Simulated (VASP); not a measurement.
# BaTi2Cr2 (I4/mmm) in VASP: notebook

The runs below take BaTi2Cr2 through single point, with LDA.

Program: VASP 6.6.1. These are calculated values, not measurements. Logs are shortened: lines on timing, memory, paths and dates and some standing lists are left out, and cuts for length are marked.

## (1) The cell of the first run

Symmetry: I4/mmm, No. 139, tetragonal system. The conventional cell has a = 3.957 Å, b = 3.957 Å, c = 12.802 Å, α = 90.00°, β = 90.00°, γ = 90.00°. Within 4.6 Å of Ba (site symmetry 4/mmm) lie 10 Ti at 3.34 to 4.57 Å and 8 Cr at 3.76 Å and 4 Ba at 3.96 Å. Within 3.2 Å of Ti (site symmetry 4mm) lie 4 Cr at 2.41 Å. Within 3.2 Å of Cr (site symmetry -4m2) lie 4 Ti at 2.41 Å and 4 Cr at 2.80 Å.

## (2) Single point, LDA

Input file INCAR:

```
SYSTEM = BaTi2Cr2
  PREC = Accurate
  ENCUT = 520
  EDIFF = 1E-7
  ISMEAR = -1
  SIGMA = 0.1
  LREAL = .False.
  LASPH = .True.
  NELM = 100
  ALGO = Normal
  ISIF = 2
  LWAVE = .False.
  LCHARG = .False.
  GGA = CA
  NBANDS = 37
```

Input file KPOINTS:

```
regular mesh
0
Gamma
  5 5 5
  0 0 0
```

Input file POSCAR:

```
BaTi2Cr2
1.0
    0.0000000000      3.9570900400      0.0000000000
    3.9570900400      0.0000000000      0.0000000000
    1.9785450200      1.9785450200     -6.4012327700
Ba Ti Cr
1 2 2
Direct
    0.0000000000      0.0000000000      0.0000000000
    0.3570000000      0.3570000000      0.2860000000
    0.6430000000      0.6430000000      0.7140000000
    0.7500000000      0.2500000000      0.5000000000
    0.2500000000      0.7500000000      0.5000000000
```

Potentials or basis: VASP PAW LDA potentials, release 64 (Ba_sv, Ti_sv, Cr_pv).

Run with:

```console
cat potpaw_LDA.64/Ba_sv/POTCAR potpaw_LDA.64/Ti_sv/POTCAR potpaw_LDA.64/Cr_pv/POTCAR > POTCAR
mpirun -np 1 vasp_std > vasp.out
```

OUTCAR:

```text
SYSTEM = BaTi2Cr2
   PREC = Accurate
   ENCUT = 520
   EDIFF = 1E-7
   ISMEAR = -1
   LREAL = .False.
   LASPH = .True.
   NELM = 100
   ISIF = 2
   GGA = CA

 ion  position               nearest neighbor table
   1  0.000  0.000  0.000-   3 3.34   3 3.34   3 3.34   2 3.34   3 3.34   2 3.34   2 3.34   2 3.34
                             4 3.76   5 3.76   5 3.76   4 3.76   5 3.76   4 3.76   5 3.76   4 3.76
   2  0.357  0.357  0.286-   4 2.41   5 2.41   5 2.41   4 2.41   1 3.34   1 3.34   1 3.34   1 3.34

   3  0.643  0.643  0.714-   5 2.41   4 2.41   4 2.41   5 2.41   1 3.34   1 3.34   1 3.34   1 3.34

   4  0.750  0.250  0.500-   2 2.41   2 2.41   3 2.41   3 2.41   5 2.80   5 2.80   5 2.80   5 2.80
                             1 3.76   1 3.76   1 3.76   1 3.76
   5  0.250  0.750  0.500-   2 2.41   2 2.41   3 2.41   3 2.41   4 2.80   4 2.80   4 2.80   4 2.80
                             1 3.76   1 3.76   1 3.76   1 3.76

  LATTYP: Found a body centered tetragonal cell.
 ALAT       =     3.9570900400
 C/A-ratio  =     3.2353232832

  Lattice vectors:

 A1 = (  -1.9785450200,   1.9785450200,   6.4012327700)
 A2 = (   1.9785450200,  -1.9785450200,   6.4012327700)
 A3 = (   1.9785450200,   1.9785450200,  -6.4012327700)

Analysis of symmetry for initial positions (statically):
=====================================================================
 Subroutine PRICEL returns:
 Original cell was already a primitive cell.

 Routine SETGRP: Setting up the symmetry group for a
 body centered tetragonal supercell.

 Subroutine GETGRP returns: Found 16 space group operations
 (whereof 16 operations were pure point group operations)
 out of a pool of 16 trial point group operations.

The static configuration has the point symmetry D_4h.

Analysis of symmetry for dynamics (positions and initial velocities):
=====================================================================
 Subroutine PRICEL returns:
 Original cell was already a primitive cell.

 Routine SETGRP: Setting up the symmetry group for a
 body centered tetragonal supercell.

 Subroutine GETGRP returns: Found 16 space group operations
 (whereof 16 operations were pure point group operations)
 out of a pool of 16 trial point group operations.

The dynamic configuration has the point symmetry D_4h.

 Subroutine INISYM returns: Found 16 space group operations
 (whereof 16 operations are pure point group operations),
 and found     1 'primitive' translations

----------------------------------------------------------------------------------------

                                     Primitive cell

  volume of cell :     100.2341

  direct lattice vectors                    reciprocal lattice vectors
     0.000000000  3.957090040  0.000000000     0.000000000  0.252710954  0.078109954
     3.957090040  0.000000000  0.000000000     0.252710954  0.000000000  0.078109954
     1.978545020  1.978545020 -6.401232770     0.000000000  0.000000000 -0.156219909

  length of vectors
     3.957090040  3.957090040  6.986061964     0.264507072  0.264507072  0.156219909

  position of ions in fractional coordinates (direct lattice)
     0.000000000  0.000000000  0.000000000
     0.357000000  0.357000000  0.286000000
     0.643000000  0.643000000  0.714000000
     0.750000000  0.250000000  0.500000000
     0.250000000  0.750000000  0.500000000

  ion indices of the primitive-cell ions
   primitive index   ion index
                 1           1
                 2           2
                 3           3
                 4           4
                 5           5

----------------------------------------------------------------------------------------

 KPOINTS: regular mesh

Automatic generation of k-mesh.
 Grid dimensions read from file:
 generate k-points for:    5    5    5

 Generating k-lattice:

  Cartesian coordinates                     Fractional coordinates (reciprocal lattice)
     0.000000000  0.050542191  0.015621991     0.200000000  0.000000000  0.000000000
     0.050542191  0.000000000  0.015621991     0.000000000  0.200000000  0.000000000
     0.000000000  0.000000000 -0.031243982     0.000000000  0.000000000  0.200000000

  Length of vectors
     0.052901414  0.052901414  0.031243982

  Shift w.r.t. Gamma in fractional coordinates (k-lattice)
     0.000000000  0.000000000  0.000000000

 Subroutine IBZKPT returns following result:
 ===========================================

 Found     18 irreducible k-points:

 Following reciprocal coordinates:
            Coordinates               Weight
  0.000000  0.000000  0.000000      1.000000
  0.200000  0.000000  0.000000      8.000000
  0.400000  0.000000  0.000000      8.000000
  0.200000  0.200000  0.000000      8.000000
  0.400000  0.200000  0.000000     16.000000
 -0.400000  0.200000 -0.000000     16.000000
[... 10 lines left out ...]
  0.000000  0.000000  0.400000      2.000000
 -0.200000  0.000000  0.400000      4.000000
   k-points           NKPTS =     18   k-points in BZ     NKDIM =     18   number of bands    NBANDS=     37
   number of dos      NEDOS =    301   number of ions     NIONS =      5
   total plane-waves  NPLWV =  48600
   dimension x,y,z NGX =    30 NGY =   30 NGZ =   54
   dimension x,y,z NGXF=    60 NGYF=   60 NGZF=  108
   ions per type =               1   2   2
   NGX,Y,Z   is equivalent  to a cutoff of  12.60, 12.60, 12.85 a.u.
   NGXF,Y,Z  is equivalent  to a cutoff of  25.21, 25.21, 25.70 a.u.
 SYSTEM =  BaTi2Cr2
   PREC   = accura    normal or accurate (medium, high low for compatibility)
   ISTART =      0    job   : 0-new  1-cont  2-samecut
   ICHARG =      2    charge: 1-file 2-atom 10-const
   ISPIN  =      1    spin polarized calculation?
   LNONCOLLINEAR =      F non collinear calculations
   LSORBIT =      F    spin-orbit coupling
   LASPH  =      T    aspherical Exc in radial PAW
   ENCUT  =  520.0 eV  38.22 Ry    6.18 a.u.   7.36  7.36 12.99*2*pi/ulx,y,z
   NELM   =    100;   NELMIN=  2; NELMDL= -5     # of ELM steps
   EDIFF  = 0.1E-06   stopping-criterion for ELM
   LREAL  =      F    real-space projection
   EDIFFG = 0.1E-05   stopping-criterion for IOM
   NSW    =      0    number of steps for IOM
   IBRION =     -1    ionic relax: 0-MD 1-quasi-New 2-CG
   NFREE  =      0    steps in history (QN), initial steepest desc. (CG)
   ISIF   =      2    stress and relaxation
   ISYM   =      2    0-nonsym 1-usesym 2-fastsym
   POTIM  = 0.5000    time-step for ionic-motion
   TEBEG  =    0.0;   TEEND  =   0.0 temperature during run
   PSTRESS=    0.0 pullay stress
   NELECT =      58.0000    total number of electrons
   NUPDOWN=      -1.0000    fix difference up-down
   EMIN   =  10.00;   EMAX   =-10.00  energy-range for DOS
   EFERMI =   0.00;   METHOD = LEGACY
   ISMEAR =    -1;   SIGMA  =   0.10  broadening in eV -4-tet -1-fermi 0-gaus
   EFERMI_NEDOS =   21; number of points for ismear=-14 and -15
   IALGO  =     38    algorithm
   IMIX   =      4    mixing-type and parameters
     AMIX     =   0.40;   BMIX     =  1.00
     AMIX_MAG =   1.60;   BMIX_MAG =  1.00
  volume/ion in A,a.u.               =      20.05       135.28
  Fermi-wavevector in a.u.,A,eV,Ry     =   1.364203  2.577970 25.321120  1.861050
  Thomas-Fermi vector in A             =   2.490539
   LORBIT       =      0    0 simple, 1 ext, 2 COOP (PROOUT), +10 PAW based schemes
   GGA     = CA    functional components
   LHFCALC =     F    Hartree Fock is set to
   AEXX    =    0.0000 exact exchange contribution
   IVDW    =     0    specifies the selected vdW correction
   LEPSILON=     F    determine dielectric tensor
   LRPA    =     F    only Hartree local field effects (RPA)
 non-spin polarized calculation
  energy-cutoff  :      520.00
  volume of cell :      100.23
 maximum number of plane-waves:      2744
 NGX is ok and might be reduce to    30
   NGX = 15   NGY = 15   NGZ = 25

 number of electron      57.9999987 magnetization

 Free energy of the ion-electron system (eV)
  ---------------------------------------------------
  ext. energy  EPLUGINS =         0.00000000
  ---------------------------------------------------
  free energy    TOTEN  =       -36.45753221 eV

  energy without entropy =      -36.18096986  energy(sigma->0) =      -36.31925104

 E-fermi :   6.0411     XC(G=0): -11.1436

 val. band max:        6.0157105412   @ k =  -0.2000   0.2000   0.0000
 cond. band min:       6.0503843967   @ k =  -0.2000   0.0000   0.4000
 fundamental gap:      0.0346738555
 Fermi energy:         6.0411135125

 k-point     1 :       0.0000    0.0000    0.0000
  band No.  band energies     occupation
      1     -49.3931      2.00000
      2     -49.3905      2.00000
      3     -35.9286      2.00000
      4     -35.9286      2.00000
      5     -35.8760      2.00000
      6     -35.8389      2.00000
[... 29 lines left out ...]
     36       8.2060      0.00000
     37       8.5490      0.00000

 k-point     2 :       0.2000    0.0000    0.0000
  band No.  band energies     occupation
      1     -49.3931      2.00000
      2     -49.3909      2.00000
      3     -35.9102      2.00000
      4     -35.9093      2.00000
      5     -35.8741      2.00000
      6     -35.8451      2.00000
[... 29 lines left out ...]
     36       8.5361      0.00000
     37       8.6035      0.00000

 k-point     3 :       0.4000    0.0000    0.0000
  band No.  band energies     occupation
      1     -49.3931      2.00000
      2     -49.3917      2.00000
      3     -35.8712      2.00000
      4     -35.8619      2.00000
      5     -35.8583      2.00000
      6     -35.8560      2.00000
[... 29 lines left out ...]
     36       8.2898      0.00000
     37       8.5403      0.00000
[... 521 lines left out ...]
 k-point    17 :       0.0000    0.0000    0.4000
  band No.  band energies     occupation
      1     -49.3941      2.00000
      2     -49.3894      2.00000
      3     -35.9286      2.00000
      4     -35.9286      2.00000
      5     -35.8760      2.00000
      6     -35.8389      2.00000
[... 29 lines left out ...]
     36       7.8457      0.00000
     37       8.2573      0.00000

 k-point    18 :      -0.2000    0.0000    0.4000
  band No.  band energies     occupation
      1     -49.3941      2.00000
      2     -49.3899      2.00000
      3     -35.9102      2.00000
      4     -35.9093      2.00000
      5     -35.8741      2.00000
      6     -35.8451      2.00000
[... 29 lines left out ...]
     36       8.0282      0.00000
     37       8.5162      0.00000

------------------------ aborting loop because EDIFF is reached ----------------------------------------

  FORCE on cell =-STRESS in cart. coord.  units (eV):
  Direction    XX          YY          ZZ          XY          YZ          ZX
  --------------------------------------------------------------------------------------
  -------------------------------------------------------------------------------------
  Total       -2.1347322     -2.1347322     -0.4724912      0.0000000     -0.0000000      0.0000000
  in kB      -34.1223154    -34.1223154     -7.5524661      0.0000000     -0.0000000      0.0000000
  external PRESSURE =     -25.2656990 kB  Pullay stress =       0.0000000 kB

 VOLUME and BASIS-vectors are now :
 -----------------------------------------------------------------------------
  energy-cutoff  :      520.00
  volume of cell :      100.23
      direct lattice vectors                 reciprocal lattice vectors
     0.000000000  3.957090040  0.000000000     0.000000000  0.252710954  0.078109954
     3.957090040  0.000000000  0.000000000     0.252710954  0.000000000  0.078109954
     1.978545020  1.978545020 -6.401232770     0.000000000  0.000000000 -0.156219909

 POSITION                                       TOTAL-FORCE (eV/Angst)
 -----------------------------------------------------------------------------------
      0.00000      0.00000      0.00000         0.000000      0.000000      0.000000
      1.97855      1.97855     -1.83075        -0.000000     -0.000000      0.001286
      3.95709      3.95709     -4.57048         0.000000      0.000000     -0.001286
      1.97855      3.95709     -3.20062        -0.000000      0.000000      0.000000
      3.95709      1.97855     -3.20062        -0.000000     -0.000000     -0.000000
 -----------------------------------------------------------------------------------
    total drift:                               -0.000000     -0.000000      0.000000

  FREE ENERGIE OF THE ION-ELECTRON SYSTEM (eV)
  ---------------------------------------------------
  free  energy   TOTEN  =       -36.4575322100 eV

  energy  without entropy=      -36.1809698636  energy(sigma->0) =      -36.31925104
```

Run time: 58 s. Hardware: 1 thread of Intel Xeon Platinum 8488C (Sapphire Rapids), shared host; peak memory 0.22 GiB.

What came out:

| Quantity | Value |
| --- | --- |
| Free energy | -36.4575 eV |
| Pressure | -2.5 GPa |
| Band gap on the k mesh | zero (bands 29 and 30 overlap by 0.58 eV) |

Caveat: spin-orbit coupling is left out, which moves the levels of the heavy elements; the run has no spin polarisation. Spin polarisation is off, so any magnetic state and its effect on volume and gap are missing.

(Continued in part 2 of 2.)
